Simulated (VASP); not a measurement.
# BiSb: single point with PBE+D3(BJ)

BiSb, a slab with vacuum:

```
Sb Bi
1.0
     4.43100    0.00000    0.00000
    -2.21550    3.83736    0.00000
     0.00000    0.00000   28.00000
Sb Bi
1 1
Cartesian
  0.0000 2.5582 14.0000
  2.2155 1.2791 14.0000
```

```
Program             : VASP 6.6.1
Task                : single point
Functional          : PBE
Dispersion          : D3(BJ)
Potentials or basis : VASP PAW PBE potentials, release 64 (Sb, Bi_d)
Cutoff              : 400 eV
k mesh              : 9 × 9 × 1
Occupations         : gaussian, width 0.02 eV
Spin                : no spin polarisation
```

* Band gap on the k mesh: zero (bands 10 and 11 overlap by 0.74 eV)
* Dispersion energy per atom: -0.212 eV
* Work function of the upper face: 4.17 eV
* Work function of the lower face: 4.17 eV

Levels at points of the mesh, in eV from the Fermi level:
| k point | band 7 | band 8 | band 9 | band 10 | band 11 | band 12 | band 13 | band 14 |
| --- | --- | --- | --- | --- | --- | --- | --- | --- |
| (0.00, 0.00, 0.00) | -4.24 | -3.64 | -2.77 | -2.77 | 2.13 | 2.13 | 2.77 | 3.74 |

Run time: 2.3 min on 1 thread of Intel Xeon 8481C, on a shared host, peak memory 0.44 GiB.

Caveat: spin-orbit coupling is left out, which moves the levels of the heavy elements.
